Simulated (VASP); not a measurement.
Crystal: NdHf.

```xyz
4
Lattice="3.3328 0.0000 0.0000 0.0000 3.3328 0.0000 0.0000 0.0000 9.9782" Properties=species:S:1:pos:R:3 pbc="T T T"
Nd    0.0000    1.6664    1.4644
Nd    1.6664    0.0000    8.5138
Hf    0.0000    1.6664    5.9956
Hf    1.6664    0.0000    3.9826
```

The cell was generated, and may not be a known phase.

| Property | Result |
| --- | --- |
| Program | VASP 6.6.1 |
| Task | relaxation of cell and atoms |
| Functional | PBE |
| Potentials or basis | VASP PAW PBE potentials, release 64 (Nd_3, Hf_pv), 4f in core |
| Cutoff | 500 eV |
| k mesh | 10 × 10 × 4 |
| Occupations | gaussian, width 0.1 eV |
| Spin | no spin polarisation |

At the start: pressure 0.6 GPa; volume 27.71 Å³/atom.

Problem. Where does the relaxation end?

Solution. Over 12 steps the energy falls by 4.1 meV/atom and the volume is 28.19 Å³/atom (+1.7 %); space group P4/nmm (No. 129, to 0.1 Å) before and after.

The path:
```csv
step,energy change (eV),largest force (eV/Å),pressure (GPa),volume (Å³)
1,0.0000,0.0467,0.56,110.84
2,-0.0059,0.1008,-0.26,112.39
3,-0.0061,0.1123,-0.42,112.71
4,-0.0113,0.0859,-0.28,112.65
5,-0.0150,0.0708,-0.03,112.53
6,-0.0150,0.0713,-0.02,112.53
7,-0.0157,0.0523,0.07,112.46
8,-0.0161,0.0287,0.18,112.38
9,-0.0164,0.0190,-0.02,112.79
10,-0.0164,0.0180,-0.04,112.83
11,-0.0165,0.0119,-0.03,112.81
12,-0.0166,0.0079,0.00,112.78
```

Final structure:
```
CELL_PARAMETERS angstrom
3.30832 0.00000 0.00000
0.00000 3.30832 0.00000
0.00000 0.00000 10.30384
ATOMIC_POSITIONS crystal
Nd 0.00000 0.50000 0.15017
Nd 0.50000 0.00000 0.84983
Hf 0.00000 0.50000 0.59853
Hf 0.50000 0.00000 0.40147
```

Run time: the PBE cell relaxation behind this (4 atoms in its input) needed 10 min on one MPI rank of Intel Xeon Platinum 8559C (Emerald Rapids). Launch command: `mpirun -np 1 vasp_std > vasp.out`. The host was shared with other jobs.
